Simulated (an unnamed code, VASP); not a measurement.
# One calculation of ZnSe, two programs

```
Zn Se
1.0
     0.00000    2.81659    2.81659
     2.81659    0.00000    2.81659
     2.81659    2.81659    0.00000
Zn Se
1 1
Direct
  0.00000 0.00000 0.00000
  0.75000 0.75000 0.75000
```

Alike in both runs: functional PBEsol; k mesh 14 × 14 × 14; occupations fermi-dirac, width 0.1 eV; no spin polarisation.

The unnamed code relaxed the structure, and its values are those at the end. VASP's run is a single point on that final structure, the one shown.

|  | VASP | unnamed code |
| --- | --- | --- |
| version | VASP 6.6.1 | unnamed code |
| potentials or method | VASP PAW PBE potentials, release 64 (Zn, Se) | PAW with the unnamed code's default frozen-core files, scalar-relativistic |
| plane-wave cutoff (eV) | 520 | 420 |
| valence electrons in the cell | 18 | 28 |

|  | VASP | unnamed code | unnamed code less VASP |
| --- | --- | --- | --- |
| pressure (GPa) | 0.3 | 0.0 | -0.27 |

VASP's potentials were made for PBE, not for PBEsol. VASP's potentials hold 18 valence electrons a cell and the unnamed code's 28, so a difference there can come from the potentials and not from the codes.

Time and hardware:

- unnamed code: 26 s of wall time on 1 thread of an Arm Neoverse V1, started by `dft run input.yaml --threads 1 --pin off --max-ram 2560MiB --backend cpu --events-out ev --progress --plain --runs-dir out`.

Each run was timed once on a host shared with other jobs, which can slow it. The unnamed code's time covers its whole relaxation, of 4 steps. The unnamed code was a development build. These times show the scale of the cost.
